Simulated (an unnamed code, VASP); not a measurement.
**FeSi: VASP beside the unnamed code**

The input INCAR:

```
SYSTEM = FeSi
ALGO = Normal
EDIFF = 1E-6
EDIFFG = -0.01
ENCUT = 520
GGA = PE
IBRION = 2
ISIF = 2
ISMEAR = 0
LASPH = .True.
LCHARG = .False.
LREAL = .False.
LWAVE = .False.
NELM = 80
NSW = 60
PREC = Accurate
SIGMA = 0.01
```

The input KPOINTS:

```
k-points
0
Gamma
  8 8 8
  0 0 0
```

The input POSCAR:

```
FeSi
1.0
    4.5507000000      0.0000000000      0.0000000000
    0.0000000000      4.5507000000      0.0000000000
    0.0000000000      0.0000000000      4.5507000000
Fe Si
4 4
Direct
    0.1365200000      0.1365200000      0.1365200000
    0.3634800000      0.8634800000      0.6365200000
    0.6365200000      0.3634800000      0.8634800000
    0.8634800000      0.6365200000      0.3634800000
    0.8424000000      0.8424000000      0.8424000000
    0.6576000000      0.1576000000      0.3424000000
    0.3424000000      0.6576000000      0.1576000000
    0.1576000000      0.3424000000      0.6576000000
```

Input for the unnamed code:

```yaml
crystal:
  lattice:
    - [4.5507, 0.0, 0.0]
    - [0.0, 4.5507, 0.0]
    - [0.0, 0.0, 4.5507]
  atoms:
    - { symbol: Fe, position: [0.13652, 0.13652, 0.13652] }
    - { symbol: Fe, position: [0.36348, 0.86348, 0.63652] }
    - { symbol: Fe, position: [0.63652, 0.36348, 0.86348] }
    - { symbol: Fe, position: [0.86348, 0.63652, 0.36348] }
    - { symbol: Si, position: [0.8424, 0.8424, 0.8424] }
    - { symbol: Si, position: [0.6576, 0.1576, 0.3424] }
    - { symbol: Si, position: [0.3424, 0.6576, 0.1576] }
    - { symbol: Si, position: [0.1576, 0.3424, 0.6576] }
basis:
  ecutwfc: 420
kpoints:
  mp_grid: { grid: [8, 8, 8] }
hamiltonian:
  xc: pbe
scf:
  occupations: { method: gaussian, width: 0.01 }
output:
  forces: true
  stress: true
  eigenvalues: true
relax:
  adjacent_minimum: "off"
  f_tol: 0.01
  max_steps: 40
```

Alike in both runs: task relaxation of the atoms; functional PBE; k mesh 8 × 8 × 8; occupations gaussian, width 0.01 eV; no spin polarisation.

```csv
,VASP,unnamed code
version,VASP 6.6.1,unnamed code
potentials or method,"VASP PAW PBE potentials, release 64 (Fe, Si)","scalar-relativistic, plane waves, PAW"
plane-wave cutoff (eV),520,420
valence electrons in the cell,48,80
```

The unnamed code gave:

| Item | Value |
| --- | --- |
| gap on the k mesh at the Fermi level, each at its own relaxed structure (eV) | 0.17 |

Q: Estimate VASP's values.

A: gap on the k mesh at the Fermi level, each at its own relaxed structure (eV): 0.16.

VASP's potentials hold 48 valence electrons a cell and the unnamed code's 80, so a difference there can come from the potentials and not from the codes. The unnamed code's warnings: stress scf threshold loose.

Time and hardware:

|  | VASP | unnamed code |
| --- | --- | --- |
| wall time | not given | 39 s |
| run on | 1 core | 2 threads |
| processor | Intel Xeon Platinum 8488C (Sapphire Rapids) | Arm Neoverse V1 |
| launch command | `mpirun -np 1 vasp_std > vasp.out` | `dft run input.yaml --threads 2 --pin off --max-ram 5120MiB --backend cpu --events-out ev --progress --plain --runs-dir out` |

Each time is that of a single run on a host shared with other jobs, which can slow it. The unnamed code's time covers its whole relaxation, of 4 steps. The unnamed code was a development build.
